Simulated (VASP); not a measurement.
# B3C4 (I4/mmm) in VASP: single point with PBE

Aim: the single point of B3C4 with PBE.

Everything below comes from runs of VASP 6.6.1. Logs are shortened: lines on timing, memory, paths and dates and some standing lists are left out, and cuts for length are marked.

## (1) The cell of the first run

Symmetry: I4/mmm, No. 139, tetragonal system. The conventional cell has a = 4.771 Å, b = 4.771 Å, c = 7.883 Å, α = 90.00°, β = 90.00°, γ = 90.00°. Within 2.4 Å of B (site symmetry mmm) lie 4 C at 1.69 Å and 2 B at 2.39 Å. B (site symmetry 4/mmm) has 4 C at 1.52 Å within 2.0 Å. Within 2.0 Å of C (site symmetry m2m) lie 3 B at 1.52 to 1.69 Å.

The cell was generated, and may not be a known phase.

## (2) Single point, PBE

Input file INCAR:

```
PREC = Accurate
ENCUT = 600
EDIFF = 1E-6
ISMEAR = 0
SIGMA = 0.2
LREAL = F
LASPH = T
NELM = 120
ALGO = Normal
ISIF = 2
LWAVE = F
LCHARG = F
GGA = PE
NBANDS = 22
GGA_COMPAT = F
```

Input file KPOINTS:

```
Automatic mesh
0
Gamma
  5 5 5
```

Input file POSCAR:

```
B3C4
1.0
   -2.3853294502      2.3853294502      3.9415842776
    2.3853294502     -2.3853294502      3.9415842776
    2.3853294502      2.3853294502     -3.9415842776
B C
3 4
Direct
    0.5000000000      0.0000000000      0.5000000000
    0.0000000000      0.5000000000      0.5000000000
    0.5000000000      0.5000000000      0.0000000000
    0.2746534847      0.2746559559      0.5493094406
    0.7253465153      0.7253440441      0.4506905594
    0.2746559559      0.7253465153      1.0000024713
    0.7253440441      0.2746534847     -0.0000024713
```

Potentials or basis: VASP PAW PBE potentials, release 64 (B, C).

On the command line:

```console
$ cat potpaw_PBE.64/B/POTCAR potpaw_PBE.64/C/POTCAR > POTCAR
$ mpirun -np 1 vasp_std > vasp.out
```

OUTCAR:

```text
PREC = Accurate
   ENCUT = 600
   EDIFF = 1E-6
   ISMEAR = 0
   LREAL = F
   LASPH = T
   NELM = 120
   ISIF = 2
   GGA = PE

 ion  position               nearest neighbor table
   1  0.500  0.000  0.500-   6 1.69   7 1.69   4 1.69   5 1.69
   2  0.000  0.500  0.500-   5 1.69   4 1.69   6 1.69   7 1.69
   3  0.500  0.500  0.000-   7 1.52   5 1.52   4 1.52   6 1.52
   4  0.275  0.275  0.549-   3 1.52   2 1.69   1 1.69
   5  0.725  0.725  0.451-   3 1.52   2 1.69   1 1.69
   6  0.275  0.725  0.000-   3 1.52   1 1.69   2 1.69
   7  0.725  0.275  1.000-   3 1.52   1 1.69   2 1.69

  LATTYP: Found a body centered tetragonal cell.
 ALAT       =     4.7706589004
 C/A-ratio  =     1.6524276247

  Lattice vectors:

 A1 = (  -2.3853294502,   2.3853294502,   3.9415842776)
 A2 = (   2.3853294502,  -2.3853294502,   3.9415842776)
 A3 = (   2.3853294502,   2.3853294502,  -3.9415842776)

Analysis of symmetry for initial positions (statically):
=====================================================================
 Subroutine PRICEL returns:
 Original cell was already a primitive cell.

 Routine SETGRP: Setting up the symmetry group for a
 body centered tetragonal supercell.

 Subroutine GETGRP returns: Found 16 space group operations
 (whereof 16 operations were pure point group operations)
 out of a pool of 16 trial point group operations.

The static configuration has the point symmetry D_4h.

Analysis of symmetry for dynamics (positions and initial velocities):
=====================================================================
 Subroutine PRICEL returns:
 Original cell was already a primitive cell.

 Routine SETGRP: Setting up the symmetry group for a
 body centered tetragonal supercell.

 Subroutine GETGRP returns: Found 16 space group operations
 (whereof 16 operations were pure point group operations)
 out of a pool of 16 trial point group operations.

The dynamic configuration has the point symmetry D_4h.

 Subroutine INISYM returns: Found 16 space group operations
 (whereof 16 operations are pure point group operations),
 and found     1 'primitive' translations

----------------------------------------------------------------------------------------

                                     Primitive cell

  volume of cell :      89.7073

  direct lattice vectors                    reciprocal lattice vectors
    -2.385329450  2.385329450  3.941584278     0.000000000  0.209614651  0.126852546
     2.385329450 -2.385329450  3.941584278     0.209614651  0.000000000  0.126852546
     2.385329450  2.385329450 -3.941584278     0.209614651  0.209614651  0.000000000

  length of vectors
     5.188032362  5.188032362  5.188032362     0.245009939  0.245009939  0.296439882

  position of ions in fractional coordinates (direct lattice)
     0.500000000  0.000000000  0.500000000
     0.000000000  0.500000000  0.500000000
     0.500000000  0.500000000  0.000000000
     0.274653485  0.274655956  0.549309441
     0.725346515  0.725344044  0.450690559
     0.274655956  0.725346515  0.000002471
     0.725344044  0.274653485  0.999997529

  ion indices of the primitive-cell ions
   primitive index   ion index
                 1           1
                 2           2
                 3           3
                 4           4
                 5           5
                 6           6
                 7           7

----------------------------------------------------------------------------------------

 KPOINTS: Automatic mesh

Automatic generation of k-mesh.
 Grid dimensions read from file:
 generate k-points for:    5    5    5

 Generating k-lattice:

  Cartesian coordinates                     Fractional coordinates (reciprocal lattice)
     0.000000000  0.041922930  0.025370509     0.200000000  0.000000000  0.000000000
     0.041922930  0.000000000  0.025370509     0.000000000  0.200000000  0.000000000
     0.041922930  0.041922930  0.000000000     0.000000000  0.000000000  0.200000000

  Length of vectors
     0.049001988  0.049001988  0.059287976

  Shift w.r.t. Gamma in fractional coordinates (k-lattice)
     0.000000000  0.000000000  0.000000000

 Subroutine IBZKPT returns following result:
 ===========================================

 Found     18 irreducible k-points:

 Following reciprocal coordinates:
            Coordinates               Weight
  0.000000  0.000000  0.000000      1.000000
  0.200000  0.000000 -0.000000      8.000000
  0.400000  0.000000  0.000000      8.000000
  0.200000  0.200000 -0.000000      8.000000
  0.400000  0.200000 -0.000000     16.000000
 -0.400000  0.200000  0.000000     16.000000
[... 10 lines left out ...]
 -0.400000  0.400000  0.400000      4.000000
 -0.400000 -0.400000  0.400000      2.000000
   k-points           NKPTS =     18   k-points in BZ     NKDIM =     18   number of bands    NBANDS=     22
   number of dos      NEDOS =    301   number of ions     NIONS =      7
   total plane-waves  NPLWV =  74088
   dimension x,y,z NGX =    42 NGY =   42 NGZ =   42
   dimension x,y,z NGXF=    84 NGYF=   84 NGZF=   84
   ions per type =               3   4
   NGX,Y,Z   is equivalent  to a cutoff of  13.46, 13.46, 13.46 a.u.
   NGXF,Y,Z  is equivalent  to a cutoff of  26.92, 26.92, 26.92 a.u.
 SYSTEM =  unknown system
   PREC   = accura    normal or accurate (medium, high low for compatibility)
   ISTART =      0    job   : 0-new  1-cont  2-samecut
   ICHARG =      2    charge: 1-file 2-atom 10-const
   ISPIN  =      1    spin polarized calculation?
   LNONCOLLINEAR =      F non collinear calculations
   LSORBIT =      F    spin-orbit coupling
   LASPH  =      T    aspherical Exc in radial PAW
   ENCUT  =  600.0 eV  44.10 Ry    6.64 a.u.  10.36 10.36 10.36*2*pi/ulx,y,z
   NELM   =    120;   NELMIN=  2; NELMDL= -5     # of ELM steps
   EDIFF  = 0.1E-05   stopping-criterion for ELM
   LREAL  =      F    real-space projection
   EDIFFG = 0.1E-04   stopping-criterion for IOM
   NSW    =      0    number of steps for IOM
   IBRION =     -1    ionic relax: 0-MD 1-quasi-New 2-CG
   NFREE  =      0    steps in history (QN), initial steepest desc. (CG)
   ISIF   =      2    stress and relaxation
   ISYM   =      2    0-nonsym 1-usesym 2-fastsym
   POTIM  = 0.5000    time-step for ionic-motion
   TEBEG  =    0.0;   TEEND  =   0.0 temperature during run
   PSTRESS=    0.0 pullay stress
   NELECT =      25.0000    total number of electrons
   NUPDOWN=      -1.0000    fix difference up-down
   EMIN   =  10.00;   EMAX   =-10.00  energy-range for DOS
   EFERMI =   0.00;   METHOD = LEGACY
   ISMEAR =     0;   SIGMA  =   0.20  broadening in eV -4-tet -1-fermi 0-gaus
   EFERMI_NEDOS =   21; number of points for ismear=-14 and -15
   IALGO  =     38    algorithm
   IMIX   =      4    mixing-type and parameters
     AMIX     =   0.40;   BMIX     =  1.00
     AMIX_MAG =   1.60;   BMIX_MAG =  1.00
  volume/ion in A,a.u.               =      12.82        86.48
  Fermi-wavevector in a.u.,A,eV,Ry     =   1.069331  2.020743 15.557849  1.143470
  Thomas-Fermi vector in A             =   2.205007
   LORBIT       =      0    0 simple, 1 ext, 2 COOP (PROOUT), +10 PAW based schemes
   GGA     = PE    functional components
   LHFCALC =     F    Hartree Fock is set to
   AEXX    =    0.0000 exact exchange contribution
   IVDW    =     0    specifies the selected vdW correction
   LEPSILON=     F    determine dielectric tensor
   LRPA    =     F    only Hartree local field effects (RPA)
 non-spin polarized calculation
 Gauss-broadening in eV      SIGMA  =   0.20
  energy-cutoff  :      600.00
  volume of cell :       89.71
 maximum number of plane-waves:      3015
 NGX is ok and might be reduce to    42

 number of electron      25.0000001 magnetization

 Free energy of the ion-electron system (eV)
  ---------------------------------------------------
  ext. energy  EPLUGINS =         0.00000000
  ---------------------------------------------------
  free energy    TOTEN  =       -43.44850576 eV

  energy without entropy =      -43.40051768  energy(sigma->0) =      -43.42451172

 E-fermi :   0.8761     XC(G=0):  -8.5466

 val. band max:        0.8116237674   @ k =  -0.2000  -0.2000   0.2000
 cond. band min:       0.9276791572   @ k =   0.0000   0.0000   0.0000
 fundamental gap:      0.1160553898
 Fermi energy:         0.8760593996

 k-point     1 :       0.0000    0.0000    0.0000
  band No.  band energies     occupation
      1     -14.7681      2.00000
      2     -11.0855      2.00000
      3     -11.0855      2.00000
      4      -8.3709      2.00000
      5      -6.0674      2.00000
      6      -4.7015      2.00000
[... 14 lines left out ...]
     21      10.3682      0.00000
     22      11.8411      0.00000

 k-point     2 :       0.2000    0.0000   -0.0000
  band No.  band energies     occupation
      1     -14.6409      2.00000
      2     -11.5997      2.00000
      3     -11.0219      2.00000
      4      -7.9668      2.00000
      5      -6.1042      2.00000
      6      -5.5644      2.00000
[... 14 lines left out ...]
     21       9.8708      0.00000
     22      10.7608      0.00000

 k-point     3 :       0.4000    0.0000    0.0000
  band No.  band energies     occupation
      1     -14.3720      2.00000
      2     -12.3092      2.00000
      3     -10.9070      2.00000
      4      -7.5713      2.00000
      5      -6.9350      2.00000
      6      -5.0762      2.00000
[... 14 lines left out ...]
     21       8.9726      0.00000
     22       9.2177      0.00000
[... 326 lines left out ...]
 k-point    17 :      -0.4000    0.4000    0.4000
  band No.  band energies     occupation
      1     -14.5636      2.00000
      2     -11.6522      2.00000
      3     -11.0636      2.00000
      4      -8.0414      2.00000
      5      -6.0714      2.00000
      6      -5.5687      2.00000
[... 14 lines left out ...]
     21       9.9721      0.00000
     22      10.0280      0.00000

 k-point    18 :      -0.4000   -0.4000    0.4000
  band No.  band energies     occupation
      1     -14.6831      2.00000
      2     -11.1344      2.00000
      3     -11.1344      2.00000
      4      -8.4669      2.00000
      5      -6.0755      2.00000
      6      -4.6984      2.00000
[... 14 lines left out ...]
     21      10.0233      0.00000
     22      10.6663      0.00000

------------------------ aborting loop because EDIFF is reached ----------------------------------------

  FORCE on cell =-STRESS in cart. coord.  units (eV):
  Direction    XX          YY          ZZ          XY          YZ          ZX
  --------------------------------------------------------------------------------------
  -------------------------------------------------------------------------------------
  Total        0.0944012      0.0944012      0.0270339      0.0000000     -0.0000000      0.0000000
  in kB        1.6860109      1.6860109      0.4828266      0.0000000     -0.0000000      0.0000000
  external PRESSURE =       1.2849495 kB  Pullay stress =       0.0000000 kB

 VOLUME and BASIS-vectors are now :
 -----------------------------------------------------------------------------
  energy-cutoff  :      600.00
  volume of cell :       89.71
      direct lattice vectors                 reciprocal lattice vectors
    -2.385329450  2.385329450  3.941584278     0.000000000  0.209614651  0.126852546
     2.385329450 -2.385329450  3.941584278     0.209614651  0.000000000  0.126852546
     2.385329450  2.385329450 -3.941584278     0.209614651  0.209614651  0.000000000

 POSITION                                       TOTAL-FORCE (eV/Angst)
 -----------------------------------------------------------------------------------
      0.00000      2.38533      0.00000        -0.000000     -0.000000      0.000000
      2.38533      0.00000      0.00000        -0.000000     -0.000000      0.000000
      0.00000      0.00000      3.94158        -0.000000      0.000000      0.000000
      1.31029      1.31028      0.00000        -0.019024     -0.019024     -0.000000
      1.07504      1.07505      3.94158         0.019024      0.019024      0.000000
      1.07505     -1.07504      3.94158         0.019024     -0.019024     -0.000000
      1.31028      3.46037      0.00000        -0.019024      0.019024      0.000000
 -----------------------------------------------------------------------------------
    total drift:                               -0.000000      0.000000     -0.000000

  FREE ENERGIE OF THE ION-ELECTRON SYSTEM (eV)
  ---------------------------------------------------
  free  energy   TOTEN  =       -43.4485057558 eV

  energy  without entropy=      -43.4005176840  energy(sigma->0) =      -43.42451172
```

Run time: 67 s. Hardware: 1 thread of Intel Xeon 8481C, shared host; peak memory 0.26 GiB.

What came out:

| Quantity | Value |
| --- | --- |
| Free energy | -43.4485 eV |
| Pressure | 0.1 GPa |
| Largest force | 0.027 eV/Å |
| Band gap on the k mesh | zero (an odd number of electrons rules out a gap without spin polarisation) |

Forces in eV/Å, atoms in the order of the input:
```
B    0.000  0.000  0.000
B    0.000  0.000  0.000
B    0.000  0.000  0.000
C   -0.019 -0.019  0.000
C    0.019  0.019  0.000
C    0.019 -0.019  0.000
C   -0.019  0.019  0.000
```

Caveat: an odd number of electrons without spin polarisation forces a metal; a magnetic or distorted state may lie lower.

The gap in the log of VASP goes by the Fermi energy; the results here count the filled bands.